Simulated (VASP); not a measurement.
A run of VASP 6.6.1 is set up as follows.

The input INCAR:

```
SYSTEM = NiO
ALGO = Normal
EDIFF = 1E-7
ENCUT = 520
GGA = PE
ISIF = 2
ISMEAR = 0
LASPH = .True.
LCHARG = .False.
LREAL = .False.
LWAVE = .False.
NBANDS = 15
NELM = 100
PREC = Accurate
SIGMA = 0.05
```

File KPOINTS:

```
k-points
0
Gamma
  14 14 14
  0 0 0
```

The input POSCAR:

```
NiO
1.0
    1.4802574848      0.8546270573      2.4172370492
   -1.4802574848      0.8546270573      2.4172370492
    0.0000000000     -1.7092541146      2.4172370492
Ni O
1 1
Direct
    1.0000000000      0.0000000000      0.0000000000
    0.5000000000      0.5000000000      0.5000000000
```

Potentials or basis: VASP PAW PBE potentials, release 64 (Ni, O).

Run with:

```bash
$ cat potpaw_PBE.64/Ni/POTCAR potpaw_PBE.64/O/POTCAR > POTCAR
$ mpirun -np 1 vasp_std > vasp.out
```

Question: Estimate the pressure.

Answer: -3.8 GPa.

Question: Estimate the band gap on the k mesh.

Answer: Zero (band 8 reaches 9.03 eV, above the bottom of band 9 at 6.24 eV).

Caveat: the run has no spin polarisation; semilocal functionals often make such compounds metallic where correlation or magnetic order opens a gap, which also shifts bond lengths. Spin polarisation is off, so any magnetic state and its effect on volume and gap are missing.

Time and hardware: the PBE single point behind this (2 atoms in its input) took 27 s of wall time on one MPI rank of AMD EPYC 7R43 (Zen 3). The host was shared, so the time is rough.
